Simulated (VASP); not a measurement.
Wanted: the native input for a VASP 6.6.1 run.

```yaml
Task: single point
Functional: PBE
Potentials_or_basis: VASP PAW PBE potentials, release 64 (Si)
Cutoff: 500 eV
k_mesh: 8 × 8 × 8
Occupations: gaussian, width 0.01 eV
Spin: no spin polarisation
Dipole_correction: no
Further_INCAR_settings: ALGO = Normal; EDIFF = 1e-06; NBANDS = 11
```

The structure of Si lies in POSCAR:

```
Si
1.0
    0.0000000000      2.7350468776      2.7350468776
    2.7350468776      0.0000000000      2.7350468776
    2.7350468776      2.7350468776      0.0000000000
Si
2
Direct
    0.7500000000      0.7500000000      0.7500000000
    0.5000000000      0.5000000000      0.5000000000
```

One way to write it, as run:

INCAR

```
SYSTEM = Si
PREC     = Accurate       ! precision mode
ENCUT    = 500            ! plane-wave cutoff, eV
EDIFF    = 1E-6           ! SCF threshold, eV
ISMEAR   = 0              ! smearing method
SIGMA    = 0.01           ! smearing width, eV
LREAL    = .False.        ! projectors in reciprocal space
LASPH    = .True.         ! aspherical terms in the spheres
NELM     = 120            ! most SCF steps
ALGO     = Normal         ! electronic algorithm
ISIF     = 2              ! what is computed and relaxed
LWAVE    = .False.        ! write WAVECAR
LCHARG   = .False.        ! write CHGCAR
GGA      = PE             ! functional
NBANDS   = 11             ! bands
GGA_COMPAT= .False.
```

KPOINTS

```
regular mesh
0
Gamma
  8 8 8
  0 0 0
```

Potentials or basis: VASP PAW PBE potentials, release 64 (Si).

Command:

```sh
$ cat potpaw_PBE.64/Si/POTCAR > POTCAR
$ mpirun -np 1 vasp_std > vasp.out
```

Results of the run:

```yaml
Pressure: -0.1 GPa
Band_gap_on_the_k_mesh: 0.65 eV (least direct gap 2.56 eV)
```

It took 19 s on 1 thread of Intel Xeon 8259CL, on a shared host, peak memory 0.15 GiB.
